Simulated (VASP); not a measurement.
A run of VASP 6.6.1 is set up as follows.

File INCAR:

```
SYSTEM = TiCo3
PREC = Accurate
ENCUT = 520
EDIFF = 1E-6
ISMEAR = 0
SIGMA = 0.15
LREAL = .FALSE.
LASPH = .TRUE.
NELM = 60
ALGO = Normal
ISIF = 2
LWAVE = .FALSE.
LCHARG = .TRUE.
GGA = PS
LELF = .TRUE.
LVHAR = .TRUE.
NBANDS = 28
```

Contents of KPOINTS:

```
Automatic mesh
0
G
  12 12 12
  0 0 0
```

Contents of POSCAR:

```
TiCo3
1.0
    3.6000000000      0.0000000000      0.0000000000
    0.0000000000      3.6000000000      0.0000000000
    0.0000000000      0.0000000000      3.6000000000
Ti Co
1 3
Direct
    0.0000000000      0.0000000000      0.0000000000
    0.0000000000      0.5000000000      0.5000000000
    0.5000000000      0.0000000000      0.5000000000
    0.5000000000      0.5000000000      0.0000000000
```

Potentials or basis: VASP PAW PBE potentials, release 64 (Ti_sv, Co).

The run is started by

```sh
$ cat potpaw_PBE.64/Ti_sv/POTCAR potpaw_PBE.64/Co/POTCAR > POTCAR
$ mpirun -np 1 vasp_std > vasp.out
```

(1) Predict the pressure.

(2) What does it give for the band gap on the k mesh?

Answers

(1) -13.4 GPa.

(2) zero (an odd number of electrons rules out a gap without spin polarisation).

Caveat: the cell stands under tension; the PAW data sets were made with another functional, which shifts forces and pressure a little; the run has no spin polarisation.

Time and hardware: the PBEsol single point behind this (4 atoms in its input) took 2.3 min of wall time on one MPI rank of Intel Xeon Platinum 8259CL (Skylake/Cascade Lake). The host was shared with other jobs, which can slow a run.
